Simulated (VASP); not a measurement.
# SrTaO2 (P4/mmm) in VASP: further runs

SrTaO2 is run at these levels: PBE; tasks: single point.

All numbers are computed with VASP 6.6.1; they aren't measurements. Logs are shortened: lines on timing, memory, paths and dates and some standing lists are left out, and cuts for length are marked.

### Step 1. The cell of the first run

The structure is tetragonal, space group P4/mmm (No. 123). Conventional cell: a = 4.433 Å, b = 4.433 Å, c = 6.459 Å, α = 90.00°, β = 90.00°, γ = 90.00°. Sr (site symmetry 4/mmm) has 4 O at 2.22 Å within 2.9 Å. Ta (site symmetry 4/mmm) has 2 Sr at 3.23 Å and 8 O at 3.92 Å within 4.2 Å. Within 2.9 Å of O (site symmetry mmm) lie 2 Sr at 2.22 Å.

The cell was generated, and may not be a known phase.

### Step 2. Single point, PBE

INCAR

```
  ALGO = Normal
  EDIFF = 1E-6
  ENCUT = 600
  GGA = PE
  GGA_COMPAT = F
  ISIF = 2
  ISMEAR = 0
  LASPH = T
  LCHARG = F
  LREAL = F
  LWAVE = F
  NBANDS = 24
  NELM = 120
  PREC = Accurate
  SIGMA = 0.2
```

KPOINTS

```
k-points
0
Gamma
  5 5 4
```

POSCAR

```
SrTaO2
1.0
    4.4330085309      0.0000000000      0.0000000000
    0.0000000000      4.4330085309      0.0000000000
    0.0000000000      0.0000000000      6.4589707453
Sr Ta O
1 1 2
Direct
    0.0000000000      0.0000000000      0.0000000000
    0.0000000000      0.0000000000      0.5000000000
    0.5000000000      0.0000000000      0.0000000000
    0.0000000000      0.5000000000      0.0000000000
```

Potentials or basis: VASP PAW PBE potentials, release 64 (Sr_sv, Ta_pv, O).

Launch:

```
> cat potpaw_PBE.64/Sr_sv/POTCAR potpaw_PBE.64/Ta_pv/POTCAR potpaw_PBE.64/O/POTCAR > POTCAR
> mpirun -np 1 vasp_std > vasp.out
```

OUTCAR:

```text
EDIFF = 1E-6
   ENCUT = 600
   GGA = PE
   ISIF = 2
   ISMEAR = 0
   LASPH = T
   LREAL = F
   NELM = 120
   PREC = Accurate

 ion  position               nearest neighbor table
   1  0.000  0.000  0.000-   3 2.22   4 2.22   4 2.22   3 2.22   2 3.23   2 3.23
   2  0.000  0.000  0.500-   1 3.23   1 3.23
   3  0.500  0.000  0.000-   1 2.22   1 2.22
   4  0.000  0.500  0.000-   1 2.22   1 2.22

  LATTYP: Found a simple tetragonal cell.
 ALAT       =     4.4330085309
 C/A-ratio  =     1.4570174409

  Lattice vectors:

 A1 = (   4.4330085309,   0.0000000000,   0.0000000000)
 A2 = (   0.0000000000,   4.4330085309,   0.0000000000)
 A3 = (   0.0000000000,   0.0000000000,   6.4589707453)

Analysis of symmetry for initial positions (statically):
=====================================================================
 Subroutine PRICEL returns:
 Original cell was already a primitive cell.

 Routine SETGRP: Setting up the symmetry group for a
 simple tetragonal supercell.

 Subroutine GETGRP returns: Found 16 space group operations
 (whereof 16 operations were pure point group operations)
 out of a pool of 16 trial point group operations.

The static configuration has the point symmetry D_4h.

Analysis of symmetry for dynamics (positions and initial velocities):
=====================================================================
 Subroutine PRICEL returns:
 Original cell was already a primitive cell.

 Routine SETGRP: Setting up the symmetry group for a
 simple tetragonal supercell.

 Subroutine GETGRP returns: Found 16 space group operations
 (whereof 16 operations were pure point group operations)
 out of a pool of 16 trial point group operations.

The dynamic configuration has the point symmetry D_4h.

 Subroutine INISYM returns: Found 16 space group operations
 (whereof 16 operations are pure point group operations),
 and found     1 'primitive' translations

----------------------------------------------------------------------------------------

                                     Primitive cell

  volume of cell :     126.9289
[... 78 lines left out ...]
   ISTART =      0    job   : 0-new  1-cont  2-samecut
   ICHARG =      2    charge: 1-file 2-atom 10-const
   ISPIN  =      1    spin polarized calculation?
   LNONCOLLINEAR =      F non collinear calculations
   LSORBIT =      F    spin-orbit coupling
   LASPH  =      T    aspherical Exc in radial PAW
   ENCUT  =  600.0 eV  44.10 Ry    6.64 a.u.   8.85  8.85 12.90*2*pi/ulx,y,z
   NELM   =    120;   NELMIN=  2; NELMDL= -5     # of ELM steps
   EDIFF  = 0.1E-05   stopping-criterion for ELM
   LREAL  =      F    real-space projection
   EDIFFG = 0.1E-04   stopping-criterion for IOM
   NSW    =      0    number of steps for IOM
   IBRION =     -1    ionic relax: 0-MD 1-quasi-New 2-CG
   NFREE  =      0    steps in history (QN), initial steepest desc. (CG)
   ISIF   =      2    stress and relaxation
   ISYM   =      2    0-nonsym 1-usesym 2-fastsym
   POTIM  = 0.5000    time-step for ionic-motion
   TEBEG  =    0.0;   TEEND  =   0.0 temperature during run
   PSTRESS=    0.0 pullay stress
   NELECT =      33.0000    total number of electrons
   NUPDOWN=      -1.0000    fix difference up-down
   EMIN   =  10.00;   EMAX   =-10.00  energy-range for DOS
   EFERMI =   0.00;   METHOD = LEGACY
   ISMEAR =     0;   SIGMA  =   0.20  broadening in eV -4-tet -1-fermi 0-gaus
   EFERMI_NEDOS =   21; number of points for ismear=-14 and -15
   IALGO  =     38    algorithm
   IMIX   =      4    mixing-type and parameters
     AMIX     =   0.40;   BMIX     =  1.00
     AMIX_MAG =   1.60;   BMIX_MAG =  1.00
  volume/ion in A,a.u.               =      31.73       214.14
  Fermi-wavevector in a.u.,A,eV,Ry     =   1.044863  1.974505 14.854005  1.091739
  Thomas-Fermi vector in A             =   2.179634
   LORBIT       =      0    0 simple, 1 ext, 2 COOP (PROOUT), +10 PAW based schemes
   GGA     = PE    functional components
   LHFCALC =     F    Hartree Fock is set to
   AEXX    =    0.0000 exact exchange contribution
   IVDW    =     0    specifies the selected vdW correction
   LEPSILON=     F    determine dielectric tensor
   LRPA    =     F    only Hartree local field effects (RPA)
 non-spin polarized calculation
 Gauss-broadening in eV      SIGMA  =   0.20
  energy-cutoff  :      600.00
  volume of cell :      126.93
 maximum number of plane-waves:      4272
 NGX is ok and might be reduce to    36

 number of electron      32.9999992 magnetization

 Free energy of the ion-electron system (eV)
  ---------------------------------------------------
  ext. energy  EPLUGINS =         0.00000000
  ---------------------------------------------------
  free energy    TOTEN  =       -17.17673441 eV

  energy without entropy =      -16.98842969  energy(sigma->0) =      -17.08258205

 E-fermi :  -1.1801     XC(G=0):  -7.4809

 val. band max:       -1.2153752983   @ k =   0.2000   0.0000   0.5000
 cond. band min:      -1.1708944781   @ k =   0.4000   0.4000   0.5000
 fundamental gap:      0.0444808201
 Fermi energy:        -1.1801275547

 k-point     1 :       0.0000    0.0000    0.0000
  band No.  band energies     occupation
      1     -37.2705      2.00000
      2     -37.2705      2.00000
      3     -37.1681      2.00000
      4     -32.7713      2.00000
      5     -16.7459      2.00000
      6     -16.7369      2.00000
[... 475 lines left out ...]
     23       2.2112      0.00000
     24       2.2263      0.00000

------------------------ aborting loop because EDIFF is reached ----------------------------------------

  FORCE on cell =-STRESS in cart. coord.  units (eV):
  Direction    XX          YY          ZZ          XY          YZ          ZX
  --------------------------------------------------------------------------------------
  -------------------------------------------------------------------------------------
  Total        0.8568001      0.8568001      0.5331187      0.0000000      0.0000000      0.0000000
  in kB       10.8150774     10.8150774      6.7293650      0.0000000      0.0000000      0.0000000
  external PRESSURE =       9.4531733 kB  Pullay stress =       0.0000000 kB

 VOLUME and BASIS-vectors are now :
 -----------------------------------------------------------------------------
  energy-cutoff  :      600.00
  volume of cell :      126.93
      direct lattice vectors                 reciprocal lattice vectors
     4.433008531  0.000000000  0.000000000     0.225580437  0.000000000  0.000000000
     0.000000000  4.433008531  0.000000000     0.000000000  0.225580437  0.000000000
     0.000000000  0.000000000  6.458970745     0.000000000  0.000000000  0.154823429

 POSITION                                       TOTAL-FORCE (eV/Angst)
 -----------------------------------------------------------------------------------
      0.00000      0.00000      0.00000         0.000000      0.000000      0.000000
      0.00000      0.00000      3.22949         0.000000      0.000000      0.000000
      2.21650      0.00000      0.00000         0.000000      0.000000      0.000000
      0.00000      2.21650      0.00000         0.000000      0.000000      0.000000
 -----------------------------------------------------------------------------------
    total drift:                                0.000000      0.000000     -0.000000

  FREE ENERGIE OF THE ION-ELECTRON SYSTEM (eV)
  ---------------------------------------------------
  free  energy   TOTEN  =       -17.1767344138 eV

  energy  without entropy=      -16.9884296901  energy(sigma->0) =      -17.08258205
```

OSZICAR:

```text
N       E                     dE             d eps       ncg     rms          rms(c)
DAV:   1     0.259337953091E+03    0.25934E+03   -0.17062E+04   880   0.135E+03
DAV:   2    -0.122168270891E+02   -0.27155E+03   -0.25147E+03  1112   0.310E+02
DAV:   3    -0.348519123756E+02   -0.22635E+02   -0.22342E+02  1144   0.835E+01
[... 17 lines left out ...]
DAV:  21    -0.171767382530E+02   -0.36048E-05   -0.33826E-06   712   0.708E-03    0.241E-02
DAV:  22    -0.171767340044E+02    0.42486E-05   -0.68545E-06   664   0.709E-03    0.612E-03
DAV:  23    -0.171767360141E+02   -0.20097E-05   -0.26519E-06   664   0.611E-03    0.160E-02
DAV:  24    -0.171767342618E+02    0.17524E-05   -0.21142E-06   432   0.513E-03    0.121E-03
DAV:  25    -0.171767344138E+02   -0.15203E-06   -0.18508E-07   432   0.253E-03
   1 F= -.17176734E+02 E0= -.17082582E+02  d E =-.188305E+00
```

stdout:

```text
POSCAR found type information on POSCAR SrTaO
 POSCAR found :  3 types and       4 ions
 scaLAPACK will be used
 LDA part: xc-table for (Slater+PW92), standard interpolation
 POSCAR, INCAR and KPOINTS ok, starting setup
 FFT: planning ... GRIDC
 FFT: planning ... GRID_SOFT
 FFT: planning ... GRID
 WAVECAR not read
 entering main loop
```

It took 99 s on 1 thread of Intel Xeon 8481C, shared host; peak memory 0.29 GiB.

What came out:

```
Free energy            : -17.1767 eV
Pressure               : 0.9 GPa
Band gap on the k mesh : zero (an odd number of electrons rules out a gap without spin polarisation)
```

Stress tensor (GPa, compression positive):
```
1.08 0.00 0.00
0.00 1.08 0.00
0.00 0.00 0.67
```

Levels at points of the mesh, in eV from the Fermi level:
```tsv
k point	band 12	band 13	band 14	band 15	band 16	band 17	band 18	band 19	band 20	band 21
(0.00, 0.00, 0.00)	-0.58	-0.50	-0.44	-0.40	-0.40	0.27	0.27	0.42	0.42	0.54
(0.00, 0.00, 0.50)	-0.54	-0.42	-0.42	-0.09	0.32	0.32	0.33	0.52	0.52	0.55
```

Caveat: spin-orbit coupling is left out, which moves the levels of the heavy elements; an odd number of electrons without spin polarisation forces a metal; a magnetic or distorted state may lie lower.

### Step 3. Single point, PBE

This run uses another cell than the first one, of 14.55 Å³/atom.

INCAR

```
ALGO = Normal
EDIFF = 1E-6
ENCUT = 600
GGA = PE
GGA_COMPAT = F
ISIF = 2
ISMEAR = 0
LASPH = T
LCHARG = T
LELF = T
LREAL = F
LVHAR = T
LWAVE = F
NBANDS = 24
NELM = 120
PREC = Accurate
SIGMA = 0.1
```

KPOINTS

```
k-points
0
Gamma
  4 4 6
```

POSCAR

```
SrTaO2
1.0
    4.1239950006      0.0000000000      0.0000000000
    0.0000000000      4.1239950006      0.0000000000
    0.0000000000      0.0000000000      3.4232252196
Sr Ta O
1 1 2
Direct
    0.0000000000      0.0000000000      0.0000000000
    0.5000000000      0.5000000000      0.5000000000
    0.5000000000      0.0000000000      0.5000000000
    0.0000000000      0.5000000000      0.5000000000
```

Potentials or basis: VASP PAW PBE potentials, release 64 (Sr_sv, Ta_pv, O).

Launch:

```
> cat potpaw_PBE.64/Sr_sv/POTCAR potpaw_PBE.64/Ta_pv/POTCAR potpaw_PBE.64/O/POTCAR > POTCAR
> mpirun -np 1 vasp_std > vasp.out
```

Wall time 45 s (1 thread of Intel Xeon 8481C, shared host); peak memory 0.21 GiB.

Results (log left out):

* Free energy: -32.3622 eV
* Pressure: 0.8 GPa
* Band gap on the k mesh: zero (an odd number of electrons rules out a gap without spin polarisation)

Stress tensor (GPa, compression positive):
```
-1.19  0.00  0.00
 0.00 -1.19  0.00
 0.00  0.00  4.87
```

Levels at points of the mesh, in eV from the Fermi level:
```tsv
k point	band 13	band 14	band 15	band 16	band 17	band 18	band 19	band 20
(0.00, 0.00, 0.00)	-4.98	-4.96	-4.96	-3.94	-1.46	0.23	0.23	1.01
(0.50, 0.00, 0.00)	-5.82	-5.77	-5.54	-3.05	0.55	1.33	1.37	2.40
(0.50, 0.50, 0.00)	-6.20	-6.20	-4.80	-3.31	2.09	2.42	2.42	3.70
(0.00, 0.00, 0.50)	-6.26	-5.06	-5.06	-1.17	-1.17	-0.69	1.82	2.88
(0.50, 0.00, 0.50)	-5.77	-5.57	-5.49	-1.95	0.97	1.52	2.13	2.70
(0.50, 0.50, 0.50)	-6.50	-6.50	-4.56	-0.55	1.29	1.29	2.91	3.21
```

Caveat: the k points lie up to 0.38 Å⁻¹ apart, too coarse for converged energies and pressures of a metal; spin-orbit coupling is left out, which moves the levels of the heavy elements; an odd number of electrons without spin polarisation forces a metal; a magnetic or distorted state may lie lower.

[end of part 1 of 2]

The gap in the log of VASP goes by the Fermi energy; the results here count the filled bands.